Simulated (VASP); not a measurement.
The system is InGaN2.

```
CELL_PARAMETERS angstrom
2.26175 1.30582 4.23428
-2.26175 1.30582 4.23428
0.00000 -2.61164 4.23428
ATOMIC_POSITIONS crystal
In 0.50000 0.50000 0.50000
Ga 0.00000 0.00000 0.00000
N 0.80952 0.80952 0.80952
N 0.19048 0.19048 0.19048
```

The cell was generated, and may not be a known phase.

Base run:

```yaml
Program: VASP 6.6.1
Functional: PBE
Potentials_or_basis: VASP PAW PBE potentials, release 64 (In_d, Ga_d, N)
Cutoff: 600 eV
k_mesh: 6 × 6 × 6
Occupations: gaussian, width 0.1 eV
Spin: no spin polarisation
```

Its results: pressure -13.6 GPa; largest force 1.008 eV/Å.

Task: The run is repeated on the same cell with these changes: spin from no spin polarisation to collinear spin, ferromagnetic start; further incar settings from ALGO = Normal; EDIFF = 1e-06; NBANDS = 26 to ALGO = Normal; EDIFF = 1e-06; NBANDS = 30. What comes out?

Result: Pressure -13.6 GPa; net moment 0.70 μB per cell; site moments In -0.03; Ga +0.02; N +0.25 μB; largest force 0.937 eV/Å.

Caveats: the cell stands under tension; forces of over 1 eV/Å act on the atoms, so gaps and moduli don't describe the material at rest (at least some runs); a moment this small can come from the mesh or the smearing (at least some runs).

Cost: of two timed runs behind this (PBE single point; inputs of 4 atoms), the shorter needed 5.5 min of wall time and the longer 8.8 min, on one MPI rank of Intel Xeon 8259CL. Launch command: `mpirun -np 1 vasp_std > vasp.out`. The hosts were shared, so the times are rough.
